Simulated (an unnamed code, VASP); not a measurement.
LiNbO3: VASP beside the unnamed code

INCAR

```
PREC = Accurate
ENCUT = 520
EDIFF = 1E-6
ISMEAR = 0
SIGMA = 0.02
LREAL = F
LASPH = T
NELM = 60
ALGO = Normal
ISIF = 2
LWAVE = F
LCHARG = F
GGA = PE
IBRION = 2
NSW = 60
EDIFFG = -0.002
KPAR = 4
```

The input KPOINTS:

```
Automatic mesh
0
Gamma
  6 6 6
```

Contents of POSCAR:

```
LiNbO3
1.0
    2.5330330723      1.4624473262      4.5632453768
   -2.5330330723      1.4624473262      4.5632453768
    0.0000000000     -2.9248946524      4.5632453768
Li Nb O
2 2 6
Direct
    0.7055277375      0.7055277375      0.7055277375
    0.2055277375      0.2055277375      0.2055277375
    0.9890957854      0.9890957854      0.9890957854
    0.4890957854      0.4890957854      0.4890957854
    0.8814095116      0.2695722625      0.6208434931
    0.6208434931      0.8814095116      0.2695722625
    0.2695722625      0.6208434931      0.8814095116
    0.7695722625      0.3814095116      0.1208434931
    0.3814095116      0.1208434931      0.7695722625
    0.1208434931      0.7695722625      0.3814095116
```

Input for the unnamed code:

```yaml
crystal:
  lattice:
    - [2.5330330723, 1.4624473262, 4.5632453768]
    - [-2.5330330723, 1.4624473262, 4.5632453768]
    - [0.0, -2.9248946524, 4.5632453768]
  atoms:
    - { symbol: Li, position: [0.7055277375, 0.7055277375, 0.7055277375] }
    - { symbol: Li, position: [0.2055277375, 0.2055277375, 0.2055277375] }
    - { symbol: Nb, position: [0.9890957854, 0.9890957854, 0.9890957854] }
    - { symbol: Nb, position: [0.4890957854, 0.4890957854, 0.4890957854] }
    - { symbol: O, position: [0.8814095116, 0.2695722625, 0.6208434931] }
    - { symbol: O, position: [0.6208434931, 0.8814095116, 0.2695722625] }
    - { symbol: O, position: [0.2695722625, 0.6208434931, 0.8814095116] }
    - { symbol: O, position: [0.7695722625, 0.3814095116, 0.1208434931] }
    - { symbol: O, position: [0.3814095116, 0.1208434931, 0.7695722625] }
    - { symbol: O, position: [0.1208434931, 0.7695722625, 0.3814095116] }
basis:
  ecutwfc: 420
kpoints:
  mp_grid: { grid: [6, 6, 6] }
hamiltonian:
  xc: pbe
  pseudopotentials: { kind: paw, paw: { folder: soft_1 } }
scf:
  occupations: { method: gaussian, width: 0.02 }
output:
  forces: true
  stress: true
  eigenvalues: true
relax:
  adjacent_minimum: "off"
  f_tol: 0.002
  max_steps: 40
```

Change from the starting cell: strained cell.

Alike in both runs: task relaxation of the atoms; functional PBE; k mesh 6 × 6 × 6; occupations gaussian, width 0.02 eV; no spin polarisation.

```csv
,VASP,unnamed code
version,VASP 6.6.1,unnamed code
potentials or method,"VASP PAW PBE potentials, release 64 (Li_sv, Nb_sv, O)","scalar-relativistic, plane waves, PAW"
plane-wave cutoff (eV),520,420
valence electrons in the cell,68,68
```

The unnamed code gave:

| Property | Result |
| --- | --- |
| gap on the k mesh at the Fermi level, each at its own relaxed structure (eV) | 3.64 |

Which values does VASP return?

gap on the k mesh at the Fermi level, each at its own relaxed structure (eV): 3.61.

The unnamed code's warnings: stress scf threshold loose.

Noted on VASP's run: the cutoff is under 1.25 times that of the potentials, so the pressure is a little rough.

Time and hardware:

|  | VASP | unnamed code |
| --- | --- | --- |
| wall time | not given | 14 s |
| run on | 4 cores (one MPI rank each) | 8 threads |
| processor | Intel Xeon Platinum 8259CL (Skylake/Cascade Lake) | Arm Neoverse V2 |
| launch command | `mpirun -np 4 vasp_std > vasp.out` | `dft run input.yaml --threads 8 --pin off --max-ram 22528MiB --backend cpu --events-out ev --progress --plain --runs-dir out` |

Each time is that of a single run on a shared host, so it is rough. The unnamed code's time covers its whole relaxation, of 7 steps. The unnamed code was a development build.
